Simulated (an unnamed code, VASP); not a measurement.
One calculation of CaHO4, two programs

```
Ca H O
1.0
     0.00000    4.99652    0.00000
     4.99652    0.00000    0.00000
     2.49826    2.49826   -5.41961
Ca H O
2 2 8
Direct
  0.87500 0.62500 0.75000
  0.12500 0.37500 0.25000
  0.37500 0.12500 0.75000
  0.62500 0.87500 0.25000
  0.21920 0.36130 0.57880
  0.86130 0.20200 0.07880
  0.70200 0.05990 0.57880
  0.55990 0.71920 0.07880
  0.78080 0.63870 0.42120
  0.13870 0.79800 0.92120
  0.29800 0.94010 0.42120
  0.44010 0.28080 0.92120
```

Alike in both runs: task single point; functional r2SCAN; k mesh 6 × 6 × 6; occupations gaussian, width 0.265 eV; no spin polarisation.

|  | VASP | unnamed code |
| --- | --- | --- |
| version | VASP 6.6.1 | unnamed code |
| potentials or method | VASP PAW PBE potentials, release 64 (Ca_sv, H, O) | PAW plane waves |
| plane-wave cutoff (eV) | 660 | 500 |
| valence electrons in the cell | 70 | 70 |

```tsv
	VASP	unnamed code	unnamed code less VASP
pressure (GPa)	-8.8	-9.1	-0.25
traceless stress, the component that is largest in VASP (GPa)	2.86	2.75	-0.116
rms of the force components (eV/Å)	0.708	0.686	-0.0220
```

VASP's potentials were made for PBE, not for r2SCAN. Atom by atom the forces differ by 0.022 eV/Å (rms over components).
